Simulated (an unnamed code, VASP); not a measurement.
## One calculation of CdHg7Te8, two programs

```
Cd Hg Te
1.0
     0.00000    6.50731   -6.50731
     6.50731    6.50731    0.00000
     6.50731    0.00000   -6.50731
Cd Hg Te
1 7 8
Direct
  0.50000 0.00000 0.50000
  0.49998 0.50002 0.49998
  0.00002 0.99998 0.49998
  0.00002 0.50002 0.49998
  0.49998 0.99998 0.00002
  0.49998 0.50002 0.00002
  0.00002 0.99998 0.00002
  0.00000 0.50000 0.00000
  0.37523 0.37431 0.37523
  0.37523 0.87523 0.37523
  0.87502 0.37502 0.37495
  0.87431 0.87523 0.37523
  0.37495 0.37502 0.87502
  0.37523 0.87523 0.87431
  0.87502 0.37502 0.87502
  0.87502 0.87495 0.87502
```

Alike in both runs: functional PBEsol; k mesh 6 × 6 × 6; occupations gaussian, width 0.1 eV; no spin polarisation.

The unnamed code relaxed the structure, and its values are those at the end. VASP's run is a single point on that final structure, the one shown.

```csv
,VASP,unnamed code
version,VASP 6.6.1,unnamed code
potentials or method,"VASP PAW PBE potentials, release 64 (Cd, Hg, Te)","scalar-relativistic, plane waves, PAW"
plane-wave cutoff (eV),520,420
valence electrons in the cell,144,288
```

|  | VASP | unnamed code | unnamed code less VASP |
| --- | --- | --- | --- |
| gap on the k mesh at the Fermi level (eV) | none | none | - |
| pressure (GPa) | 0.1 | 0.0 | -0.13 |

VASP's potentials were made for PBE, not for PBEsol. A gap of «none» marks a metal or a gap that the smearing closes. VASP's potentials hold 144 valence electrons a cell and the unnamed code's 288, so a difference there can come from the potentials and not from the codes.

Spin-orbit coupling is off throughout.

Cost of the runs:

|  | unnamed code | VASP |
| --- | --- | --- |
| wall time | 282 s | not given |
| run on | 4 threads | 1 MPI rank |
| processor | Intel Xeon at 2.7 GHz | AMD EPYC 7R13 (Zen 3) |
| GPUs | none | 1 NVIDIA H100 GPU |
| launch command | `dft run input.yaml --threads 4 --pin off --max-ram 10240MiB --backend cpu --events-out ev --progress --plain --runs-dir out` | `mpirun -np 1 vasp_std > vasp.out` |

Each run was timed once on a shared host, so it is rough. The unnamed code's time covers its whole relaxation, of 5 steps. The unnamed code was a development build. These times show the scale of the cost.
